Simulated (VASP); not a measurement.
# TiHg (P4/mmm) in VASP: notebook

TiHg is run at these levels: LDA; tasks: single point, relaxation of cell and atoms.

Program: VASP 6.6.1. These are calculated values, not measurements. Logs are shortened: lines on timing, memory, paths and dates and some standing lists are left out, and cuts for length are marked.

## Step 1: The cell of the first run

The structure is tetragonal, space group P4/mmm (No. 123). The conventional cell has a = 2.942 Å, b = 2.942 Å, c = 4.003 Å, α = 90.00°, β = 90.00°, γ = 90.00°. Ti (site symmetry 4/mmm) has 8 Hg at 2.89 Å and 4 Ti at 2.94 Å within 3.8 Å. Within 3.8 Å of Hg (site symmetry 4/mmm) lie 8 Ti at 2.89 Å and 4 Hg at 2.94 Å.

## Step 2: Single point, LDA

Contents of INCAR:

```
PREC     = Accurate       # precision mode
ENCUT    = 520            # plane-wave cutoff, eV
EDIFF    = 1E-7           # SCF threshold, eV
ISMEAR   = -1             # smearing method
SIGMA    = 0.15           # smearing width, eV
LREAL    = F              # projectors in reciprocal space
LASPH    = T              # aspherical terms in the spheres
NELM     = 80             # most SCF steps
ALGO     = Fast           # electronic algorithm
ISIF     = 2              # what is computed and relaxed
LWAVE    = F              # write WAVECAR
LCHARG   = F              # write CHGCAR
NBANDS   = 19             # bands
```

Contents of KPOINTS:

```
Automatic mesh
0
Gamma
  14 14 10
```

Contents of POSCAR:

```
TiHg
1.0
    2.9424203804      0.0000000000      0.0000000000
    0.0000000000      2.9424203804      0.0000000000
    0.0000000000      0.0000000000      4.0033985507
Ti Hg
1 1
Direct
    0.5000000000      0.5000000000      0.5000000000
    0.0000000000      0.0000000000      0.0000000000
```

Potentials or basis: VASP PAW LDA potentials, release 64 (Ti_sv, Hg).

Run with:

```
$ cat potpaw_LDA.64/Ti_sv/POTCAR potpaw_LDA.64/Hg/POTCAR > POTCAR
$ mpirun -np 1 vasp_std > vasp.out
```

OUTCAR:

```text
PREC = Accurate
   ENCUT = 520
   EDIFF = 1E-7
   ISMEAR = -1
   LREAL = F
   LASPH = T
   NELM = 80
   ISIF = 2

 ion  position               nearest neighbor table
   1  0.500  0.500  0.500-   2 2.89   2 2.89   2 2.89   2 2.89   2 2.89   2 2.89   2 2.89   2 2.89

   2  0.000  0.000  0.000-   1 2.89   1 2.89   1 2.89   1 2.89   1 2.89   1 2.89   1 2.89   1 2.89

  LATTYP: Found a simple tetragonal cell.
 ALAT       =     2.9424203804
 C/A-ratio  =     1.3605800780

  Lattice vectors:

 A1 = (   2.9424203804,   0.0000000000,   0.0000000000)
 A2 = (   0.0000000000,   2.9424203804,   0.0000000000)
 A3 = (   0.0000000000,   0.0000000000,   4.0033985507)

Analysis of symmetry for initial positions (statically):
=====================================================================
 Subroutine PRICEL returns:
 Original cell was already a primitive cell.

 Routine SETGRP: Setting up the symmetry group for a
 simple tetragonal supercell.

 Subroutine GETGRP returns: Found 16 space group operations
 (whereof 16 operations were pure point group operations)
 out of a pool of 16 trial point group operations.

The static configuration has the point symmetry D_4h.

Analysis of symmetry for dynamics (positions and initial velocities):
=====================================================================
 Subroutine PRICEL returns:
 Original cell was already a primitive cell.

 Routine SETGRP: Setting up the symmetry group for a
 simple tetragonal supercell.

 Subroutine GETGRP returns: Found 16 space group operations
 (whereof 16 operations were pure point group operations)
 out of a pool of 16 trial point group operations.

The dynamic configuration has the point symmetry D_4h.

 Subroutine INISYM returns: Found 16 space group operations
 (whereof 16 operations are pure point group operations),
 and found     1 'primitive' translations

----------------------------------------------------------------------------------------

                                     Primitive cell

  volume of cell :      34.6608

  direct lattice vectors                    reciprocal lattice vectors
     2.942420380  0.000000000  0.000000000     0.339856265  0.000000000  0.000000000
     0.000000000  2.942420380  0.000000000     0.000000000  0.339856265  0.000000000
     0.000000000  0.000000000  4.003398551     0.000000000  0.000000000  0.249787771

  length of vectors
     2.942420380  2.942420380  4.003398551     0.339856265  0.339856265  0.249787771

  position of ions in fractional coordinates (direct lattice)
     0.500000000  0.500000000  0.500000000
     0.000000000  0.000000000  0.000000000

  ion indices of the primitive-cell ions
   primitive index   ion index
                 1           1
                 2           2

----------------------------------------------------------------------------------------

 KPOINTS: Automatic mesh

Automatic generation of k-mesh.
 Grid dimensions read from file:
 generate k-points for:   14   14   10

 Generating k-lattice:

  Cartesian coordinates                     Fractional coordinates (reciprocal lattice)
     0.024275447  0.000000000  0.000000000     0.071428571  0.000000000  0.000000000
     0.000000000  0.024275447  0.000000000     0.000000000  0.071428571  0.000000000
     0.000000000  0.000000000  0.024978777     0.000000000  0.000000000  0.100000000

  Length of vectors
     0.024275447  0.024275447  0.024978777

  Shift w.r.t. Gamma in fractional coordinates (k-lattice)
     0.000000000  0.000000000  0.000000000

 Subroutine IBZKPT returns following result:
 ===========================================

 Found    216 irreducible k-points:

 Following reciprocal coordinates:
            Coordinates               Weight
  0.000000  0.000000  0.000000      1.000000
  0.071429  0.000000  0.000000      4.000000
  0.142857  0.000000  0.000000      4.000000
  0.214286  0.000000  0.000000      4.000000
  0.285714  0.000000  0.000000      4.000000
  0.357143  0.000000  0.000000      4.000000
[... 16 lines left out ...]
  0.285714  0.214286  0.000000      8.000000
  0.357143  0.214286  0.000000      8.000000
 [... further k-points ...]
   k-points           NKPTS =    216   k-points in BZ     NKDIM =    216   number of bands    NBANDS=     19
   number of dos      NEDOS =    301   number of ions     NIONS =      2
   total plane-waves  NPLWV =  17280
   dimension x,y,z NGX =    24 NGY =   24 NGZ =   30
   dimension x,y,z NGXF=    48 NGYF=   48 NGZF=   60
   ions per type =               1   1
   NGX,Y,Z   is equivalent  to a cutoff of  13.56, 13.56, 12.46 a.u.
   NGXF,Y,Z  is equivalent  to a cutoff of  27.12, 27.12, 24.92 a.u.
 SYSTEM =  unknown system
   PREC   = accura    normal or accurate (medium, high low for compatibility)
   ISTART =      0    job   : 0-new  1-cont  2-samecut
   ICHARG =      2    charge: 1-file 2-atom 10-const
   ISPIN  =      1    spin polarized calculation?
   LNONCOLLINEAR =      F non collinear calculations
   LSORBIT =      F    spin-orbit coupling
   LASPH  =      T    aspherical Exc in radial PAW
   ENCUT  =  520.0 eV  38.22 Ry    6.18 a.u.   5.47  5.47  7.44*2*pi/ulx,y,z
   NELM   =     80;   NELMIN=  2; NELMDL= -5     # of ELM steps
   EDIFF  = 0.1E-06   stopping-criterion for ELM
   LREAL  =      F    real-space projection
   EDIFFG = 0.1E-05   stopping-criterion for IOM
   NSW    =      0    number of steps for IOM
   IBRION =     -1    ionic relax: 0-MD 1-quasi-New 2-CG
   NFREE  =      0    steps in history (QN), initial steepest desc. (CG)
   ISIF   =      2    stress and relaxation
   ISYM   =      2    0-nonsym 1-usesym 2-fastsym
   POTIM  = 0.5000    time-step for ionic-motion
   TEBEG  =    0.0;   TEEND  =   0.0 temperature during run
   PSTRESS=    0.0 pullay stress
   NELECT =      24.0000    total number of electrons
   NUPDOWN=      -1.0000    fix difference up-down
   EMIN   =  10.00;   EMAX   =-10.00  energy-range for DOS
   EFERMI =   0.00;   METHOD = LEGACY
   ISMEAR =    -1;   SIGMA  =   0.15  broadening in eV -4-tet -1-fermi 0-gaus
   EFERMI_NEDOS =   21; number of points for ismear=-14 and -15
   IALGO  =     68    algorithm
   IMIX   =      4    mixing-type and parameters
     AMIX     =   0.40;   BMIX     =  1.00
     AMIX_MAG =   1.60;   BMIX_MAG =  1.00
  volume/ion in A,a.u.               =      17.33       116.95
  Fermi-wavevector in a.u.,A,eV,Ry     =   1.448324  2.736936 28.540170  2.097643
  Thomas-Fermi vector in A             =   2.566178
   LORBIT       =      0    0 simple, 1 ext, 2 COOP (PROOUT), +10 PAW based schemes
   GGA     = CA    functional components
   LHFCALC =     F    Hartree Fock is set to
   AEXX    =    0.0000 exact exchange contribution
   IVDW    =     0    specifies the selected vdW correction
   LEPSILON=     F    determine dielectric tensor
   LRPA    =     F    only Hartree local field effects (RPA)
 non-spin polarized calculation
 RMM-DIIS sequential band-by-band and
  energy-cutoff  :      520.00
  volume of cell :       34.66
 maximum number of plane-waves:       959
 NGX is ok and might be reduce to    24

 number of electron      23.9999998 magnetization

 Free energy of the ion-electron system (eV)
  ---------------------------------------------------
  ext. energy  EPLUGINS =         0.00000000
  ---------------------------------------------------
  free energy    TOTEN  =        -9.92912194 eV

  energy without entropy =       -9.75965521  energy(sigma->0) =       -9.84438857

 E-fermi :   6.8173     XC(G=0): -12.3581

 val. band max:        6.8068992713   @ k =   0.2143   0.1429   0.4000
 cond. band min:       6.8198782442   @ k =   0.3571   0.1429   0.1000
 fundamental gap:      0.0129789728
 Fermi energy:         6.8172898537

 k-point     1 :       0.0000    0.0000    0.0000
  band No.  band energies     occupation
      1     -49.4560      2.00000
      2     -26.2369      2.00000
      3     -25.8681      2.00000
      4     -25.8681      2.00000
      5      -3.0048      2.00000
      6      -2.1276      2.00000
[... 11 lines left out ...]
     18      15.9128      0.00000
     19      15.9128      0.00000

 k-point     2 :       0.0714    0.0000    0.0000
  band No.  band energies     occupation
      1     -49.4541      2.00000
      2     -26.2352      2.00000
      3     -25.8853      2.00000
      4     -25.8667      2.00000
      5      -2.8933      2.00000
      6      -2.0736      2.00000
[... 11 lines left out ...]
     18      15.5263      0.00000
     19      16.1306      0.00000

 k-point     3 :       0.1429    0.0000    0.0000
  band No.  band energies     occupation
      1     -49.4488      2.00000
      2     -26.2306      2.00000
      3     -25.9335      2.00000
      4     -25.8627      2.00000
      5      -2.6026      2.00000
      6      -1.8798      2.00000
[... 11 lines left out ...]
     18      15.1497      0.00000
     19      16.7462      0.00000

 k-point     4 :       0.2143    0.0000    0.0000
  band No.  band energies     occupation
      1     -49.4411      2.00000
      2     -26.2239      2.00000
      3     -26.0024      2.00000
      4     -25.8570      2.00000
      5      -2.2932      2.00000
      6      -1.4181      2.00000
[... 11 lines left out ...]
     18      14.9885      0.00000
     19      17.6777      0.00000

 k-point     5 :       0.2857    0.0000    0.0000
  band No.  band energies     occupation
      1     -49.4326      2.00000
      2     -26.2164      2.00000
      3     -26.0783      2.00000
      4     -25.8506      2.00000
      5      -2.0848      2.00000
      6      -1.0774      2.00000
[... 11 lines left out ...]
     18      14.9004      0.00000
     19      18.8443      0.00000
[... 334 lines left out ...]
      2     -26.1996      2.00000
      3     -26.1958      2.00000
      4     -25.9006      2.00000
      5      -1.3887      2.00000
      6      -1.3496      2.00000
[... 11 lines left out ...]
     18      16.2056      0.00000
     19      17.2175      0.00000

 k-point    22 :       0.2143    0.2143    0.0000
  band No.  band energies     occupation
      1     -49.4265      2.00000
      2     -26.2098      2.00000
      3     -25.9935      2.00000
      4     -25.9824      2.00000
      5      -1.3354      2.00000
      6      -1.2253      2.00000
[... 11 lines left out ...]
     18      13.0418      0.00000
     19      15.7079      0.00000

 k-point    23 :       0.2857    0.2143    0.0000
  band No.  band energies     occupation
      1     -49.4181      2.00000
      2     -26.2018      2.00000
      3     -26.0623      2.00000
      4     -25.9793      2.00000
      5      -1.2628      2.00000
      6      -1.0152      2.00000
[... 11 lines left out ...]
     18      13.6332      0.00000
     19      15.8684      0.00000

 k-point    24 :       0.3571    0.2143    0.0000
  band No.  band energies     occupation
      1     -49.4106      2.00000
      2     -26.1945      2.00000
      3     -26.1282      2.00000
      4     -25.9721      2.00000
      5      -1.2808      2.00000
      6      -1.1974      2.00000
[... 11 lines left out ...]
     18      14.3192      0.00000
     19      16.2640      0.00000

 [... further k-points ...]

------------------------ aborting loop because EDIFF is reached ----------------------------------------

  FORCE on cell =-STRESS in cart. coord.  units (eV):
  Direction    XX          YY          ZZ          XY          YZ          ZX
  --------------------------------------------------------------------------------------
  -------------------------------------------------------------------------------------
  Total        0.2436793      0.2436793      0.2290128      0.0000000      0.0000000      0.0000000
  in kB       11.2639551     11.2639551     10.5860028      0.0000000      0.0000000      0.0000000
  external PRESSURE =      11.0379710 kB  Pullay stress =       0.0000000 kB

 VOLUME and BASIS-vectors are now :
 -----------------------------------------------------------------------------
  energy-cutoff  :      520.00
  volume of cell :       34.66
      direct lattice vectors                 reciprocal lattice vectors
     2.942420380  0.000000000  0.000000000     0.339856265  0.000000000  0.000000000
     0.000000000  2.942420380  0.000000000     0.000000000  0.339856265  0.000000000
     0.000000000  0.000000000  4.003398551     0.000000000  0.000000000  0.249787771

 POSITION                                       TOTAL-FORCE (eV/Angst)
 -----------------------------------------------------------------------------------
      1.47121      1.47121      2.00170         0.000000      0.000000      0.000000
      0.00000      0.00000      0.00000         0.000000      0.000000      0.000000
 -----------------------------------------------------------------------------------
    total drift:                                0.000000      0.000000     -0.000000

  FREE ENERGIE OF THE ION-ELECTRON SYSTEM (eV)
  ---------------------------------------------------
  free  energy   TOTEN  =        -9.9291219355 eV

  energy  without entropy=       -9.7596552133  energy(sigma->0) =       -9.84438857
```

It took 3.6 min on 1 thread of Intel Xeon Platinum 8488C (Sapphire Rapids), shared host; peak memory 0.25 GiB.

What came out:

| Quantity | Value |
| --- | --- |
| Free energy | -9.9291 eV |
| Pressure | 1.1 GPa |
| Band gap on the k mesh | zero (bands 12 and 13 overlap by 1.24 eV) |

Caveat: spin-orbit coupling is left out, which moves the levels of the heavy elements.

## Step 3: Relaxation of cell and atoms, LDA

This run uses another cell than the first one, of 17.27 Å³/atom.

Contents of INCAR:

```
SYSTEM = TiHg
PREC = Accurate ; ENCUT = 600
EDIFF = 1E-7 ; ISMEAR = -1
SIGMA = 0.15 ; LREAL = .FALSE.
LASPH = .TRUE. ; NELM = 100
ALGO = Fast ; ISIF = 3
LWAVE = .FALSE. ; LCHARG = .FALSE.
GGA = CA ; IBRION = 2
NSW = 80 ; EDIFFG = -0.001
```

Contents of KPOINTS:

```
Automatic mesh
0
G
  14 14 10
  0 0 0
```

Contents of POSCAR:

```
TiHg
1.0
    2.9286546332      0.0000000000      0.0000000000
    0.0000000000      2.9286546332      0.0000000000
    0.0000000000      0.0000000000      4.0258925835
Ti Hg
1 1
Direct
    0.5000000000      0.5000000000      0.5000000000
    0.0000000000      0.0000000000      0.0000000000
```

Potentials or basis: VASP PAW LDA potentials, release 64 (Ti_sv, Hg).

Run with:

```
$ cat potpaw_LDA.64/Ti_sv/POTCAR potpaw_LDA.64/Hg/POTCAR > POTCAR
$ mpirun -np 1 vasp_std > vasp.out
```

OUTCAR:

```text
SYSTEM = TiHg
   PREC = Accurate
   ENCUT = 600
   EDIFF = 1E-7
   ISMEAR = -1
   LREAL = .FALSE.
   LASPH = .TRUE.
   NELM = 100
   ISIF = 3
   GGA = CA
   IBRION = 2
   NSW = 80
   EDIFFG = -0.001

 ion  position               nearest neighbor table
   1  0.500  0.500  0.500-   2 2.89   2 2.89   2 2.89   2 2.89   2 2.89   2 2.89   2 2.89   2 2.89

   2  0.000  0.000  0.000-   1 2.89   1 2.89   1 2.89   1 2.89   1 2.89   1 2.89   1 2.89   1 2.89

  LATTYP: Found a simple tetragonal cell.
 ALAT       =     2.9286546332
 C/A-ratio  =     1.3746559727

  Lattice vectors:

 A1 = (   2.9286546332,   0.0000000000,   0.0000000000)
 A2 = (   0.0000000000,   2.9286546332,   0.0000000000)
 A3 = (   0.0000000000,   0.0000000000,   4.0258925835)

Analysis of symmetry for initial positions (statically):
=====================================================================
 Subroutine PRICEL returns:
 Original cell was already a primitive cell.

 Routine SETGRP: Setting up the symmetry group for a
 simple tetragonal supercell.

 Subroutine GETGRP returns: Found 16 space group operations
 (whereof 16 operations were pure point group operations)
 out of a pool of 16 trial point group operations.

The static configuration has the point symmetry D_4h.

[... 268 lines left out ...]
[... ionic steps 4 to 8 ...]

--------------------------------------- Ionic step        9  -------------------------------------------

 number of electron      23.9999992 magnetization

------------------------ aborting loop because EDIFF is reached ----------------------------------------
[... 67 lines left out ...]
--------------------------------------- Ionic step       11  -------------------------------------------

 number of electron      23.9999992 magnetization

 Free energy of the ion-electron system (eV)
  ---------------------------------------------------
  ext. energy  EPLUGINS =         0.00000000
  ---------------------------------------------------
  free energy    TOTEN  =        -9.92983744 eV

  energy without entropy =       -9.75876454  energy(sigma->0) =       -9.84430099

 E-fermi :   6.7260     XC(G=0): -12.3128

 val. band max:        6.7169257222   @ k =   0.2143   0.1429   0.4000
 cond. band min:       6.7308104854   @ k =   0.3571   0.1429   0.1000
 fundamental gap:      0.0138847631
 Fermi energy:         6.7259802008

 k-point     1 :       0.0000    0.0000    0.0000
  band No.  band energies     occupation
      1     -49.5641      2.00000
      2     -26.3421      2.00000
      3     -25.9816      2.00000
      4     -25.9816      2.00000
      5      -3.0290      2.00000
      6      -2.1618      2.00000
[... 433 lines left out ...]
      3     -26.2327      2.00000
      4     -26.0820      2.00000
      5      -1.3290      2.00000
      6      -1.2499      2.00000
[... 8 lines left out ...]
     15       8.3142      0.00005
     16      10.6497      0.00000

 [... further k-points ...]

------------------------ aborting loop because EDIFF is reached ----------------------------------------

  FORCE on cell =-STRESS in cart. coord.  units (eV):
  Direction    XX          YY          ZZ          XY          YZ          ZX
  --------------------------------------------------------------------------------------
  -------------------------------------------------------------------------------------
  Total       -0.0009143     -0.0009143      0.0018034      0.0000000     -0.0000000      0.0000000
  in kB       -0.0419079     -0.0419079      0.0826562      0.0000000     -0.0000000      0.0000000
  external PRESSURE =      -0.0003865 kB  Pullay stress =       0.0000000 kB
[... 17 lines left out ...]
  FREE ENERGIE OF THE ION-ELECTRON SYSTEM (eV)
  ---------------------------------------------------
  free  energy   TOTEN  =        -9.9298374404 eV

  energy  without entropy=       -9.7587645410  energy(sigma->0) =       -9.84430099

 reached required accuracy - stopping structural energy minimisation
```

It took 12 min on 1 thread of Intel Xeon Platinum 8488C (Sapphire Rapids), shared host; peak memory 0.29 GiB.

What came out:

- Free energy: -9.9298 eV
- Relaxed volume: 17.48 Å³/atom
- Relaxed cell: a = 2.953 Å, b = 2.953 Å, c = 4.009 Å, α = 90.00°, β = 90.00°, γ = 90.00°
- Space group after relaxing (to 0.1 Å): P4/mmm (No. 123)
- Energy gained by relaxing: 1.4 meV/atom
- Ionic steps: 11
- Pressure after relaxing: 0.0 GPa
- Band gap on the k mesh: zero (bands 12 and 13 overlap by 1.21 eV)

Step by step:
```
step  energy change (eV)  largest force (eV/Å)  pressure (GPa)  volume (Å³)
   1              0.0000                0.0000            1.66        34.53
   2              0.0002                0.0000           -1.78        35.43
   3             -0.0023                0.0000           -0.08        34.97
   4             -0.0023                0.0000           -0.06        34.96
   5             -0.0026                0.0000           -0.02        34.96
   6             -0.0028                0.0000            0.03        34.95
   7             -0.0028                0.0000            0.03        34.95
   8             -0.0028                0.0000            0.03        34.95
   9             -0.0028                0.0000           -0.05        34.97
  10             -0.0028                0.0000            0.00        34.96
  11             -0.0028                0.0000            0.00        34.96
```

Final structure:
```xyz
2
Lattice="2.9528 0.0000 0.0000 0.0000 2.9528 0.0000 0.0000 0.0000 4.0091" Properties=species:S:1:pos:R:3 pbc="T T T"
Ti    1.4764    1.4764    2.0045
Hg    0.0000    2.9528    4.0091
```

Caveat: spin-orbit coupling is left out, which moves the levels of the heavy elements.
